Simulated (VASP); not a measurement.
Set up this calculation in VASP 6.6.1, as the native input.

| Quantity | Value |
| --- | --- |
| Task | relaxation of volume and atoms at fixed shape |
| Functional | PBEsol |
| Potentials or basis | VASP PAW PBE potentials, release 64 (K_sv) |
| Cutoff | 500 eV |
| k mesh | 13 × 13 × 13 |
| Occupations | methfessel-paxton, width 0.05 eV |
| Spin | no spin polarisation |
| Dipole correction | no |
| Further INCAR settings | ALGO = Normal; EDIFF = 1e-07; IBRION = 2; EDIFFG = -0.02; NSW = 80; ISIF = 8 |

The structure of K lies in POSCAR:

```
K
1.0
   -2.6125000000      2.6125000000      2.6125000000
    2.6125000000     -2.6125000000      2.6125000000
    2.6125000000      2.6125000000     -2.6125000000
K
1
Direct
    0.0000000000      0.0000000000      0.0000000000
```

These files were run (other wordings do the same):

INCAR

```
SYSTEM = K
ALGO = Normal
EDIFF = 1E-7
EDIFFG = -0.02
ENCUT = 500
GGA = PS
GGA_COMPAT = .False.
IBRION = 2
ISIF = 8
ISMEAR = 1
LASPH = .True.
LCHARG = .False.
LREAL = .False.
LWAVE = .False.
NELM = 120
NELMIN = 4
NSW = 80
PREC = Accurate
SIGMA = 0.05
```

KPOINTS

```
k-points
0
Gamma
  13 13 13
  0 0 0
```

Potentials or basis: VASP PAW PBE potentials, release 64 (K_sv).

Run with:

```console
$ cat potpaw_PBE.64/K_sv/POTCAR > POTCAR
$ mpirun -np 1 vasp_std > vasp.out
```

It gave:

The pressure after relaxing is 0.0 GPa. The band gap on the k mesh is zero (an odd number of electrons rules out a gap without spin polarisation).

Caveat: the PAW data sets were made with another functional, which shifts forces and pressure a little.

Run time: 71 s on 1 thread of Intel Xeon 8259CL (shared host), peak memory 0.22 GiB.
